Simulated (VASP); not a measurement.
Runs of VASP 6.6.1 on InSb. The structure is that of space group R3m (No. 160), or close to it. The cells are those of the table. 

```tsv
cell	gap on the mesh (eV)	pressure (GPa)
a = 4.651 Å, angles 57.2°, 2 atoms	0.07	2.8
a = 4.631 Å, angles 62.8°, 2 atoms	0.29	-2.1
a = 4.631 Å, angles 62.1°, 2 atoms	(a)	(b)
a = 4.646 Å, angles 57.9°, 2 atoms	(c)	2.0
```

Alike in all rows: task single point; level r2SCAN; potentials or basis VASP PAW PBE potentials, release 64 (In_d, Sb); no spin polarisation; k mesh 6 × 6 × 6; cutoff (eV) 520; smearing fermi-dirac 0.02 eV.

Question: Estimate the missing entries.

Answer: (a) 0.30; (b) -1.6; (c) 0.10.

Caveats: the PAW data sets were made with another functional, which shifts forces and pressure a little; spin-orbit coupling is left out, which moves the levels of the heavy elements.

A k mesh can miss the band edges, and the runs leave out spin-orbit coupling on In, Sb.

Run times: 4 timed runs behind this (r2SCAN single point; inputs of 2 atoms) needed 2.3 to 2.8 min of wall time each, on one MPI rank of Intel Xeon Platinum 8259CL (Skylake/Cascade Lake). Launch command: `mpirun -np 1 vasp_std > vasp.out`. The hosts were shared, so the times are rough.
